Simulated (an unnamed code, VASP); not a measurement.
**Two plane-wave programs on Rb**

Contents of INCAR:

```
SYSTEM = Rb
PREC = Accurate
ENCUT = 520
EDIFF = 1E-6
ISMEAR = -1
SIGMA = 0.1
LREAL = .False.
LASPH = .True.
NELM = 60
ALGO = Normal
ISIF = 2
LWAVE = .False.
LCHARG = .False.
GGA = RE
NBANDS = 16
```

KPOINTS

```
regular mesh
0
Gamma
  6 6 6
  0 0 0
```

Contents of POSCAR:

```
Rb
1.0
    0.0000000000      5.5970729174      5.5970729174
    5.5970729174      0.0000000000      5.5970729174
    5.5970729174      5.5970729174      0.0000000000
Rb
2
Direct
    0.1250000000      0.1250000000      0.1250000000
    0.8750000000      0.8750000000      0.8750000000
```

Input for the unnamed code:

```yaml
crystal:
  lattice:
    - [0.0, 5.5970729174, 5.5970729174]
    - [5.5970729174, 0.0, 5.5970729174]
    - [5.5970729174, 5.5970729174, 0.0]
  atoms:
    - { symbol: Rb, position: [0.125, 0.125, 0.125] }
    - { symbol: Rb, position: [0.875, 0.875, 0.875] }
hamiltonian:
  xc: revpbe
  pseudopotentials:
    kind: paw
    paw:
      Rb: "pseudopotentials/Rb.paw"
basis:
  ecutwfc: 420
  fft_grid_basis: typed
kpoints:
  mp_grid: { grid: [6, 6, 6], shift: [0, 0, 0] }
magnetization:
  spin_polarized: false
scf:
  occupations: { method: fermi_dirac, width: 0.1 }
  lower_state_search: "off"
output:
  stress: true
```

Alike in both runs: task single point; functional revPBE; k mesh 6 × 6 × 6; occupations fermi-dirac, width 0.1 eV; no spin polarisation.

```csv
,VASP,unnamed code
version,VASP 6.6.1,unnamed code
potentials or method,"VASP PAW PBE potentials, release 64 (Rb_sv)","plane waves (420 eV) with PAW, scalar-relativistic"
plane-wave cutoff (eV),520,420
valence electrons in the cell,18,18
```

```csv
,VASP,unnamed code,unnamed code less VASP
pressure (GPa),-0.1,-0.1,0.00
```

VASP's potentials were made for PBE, not for revPBE.
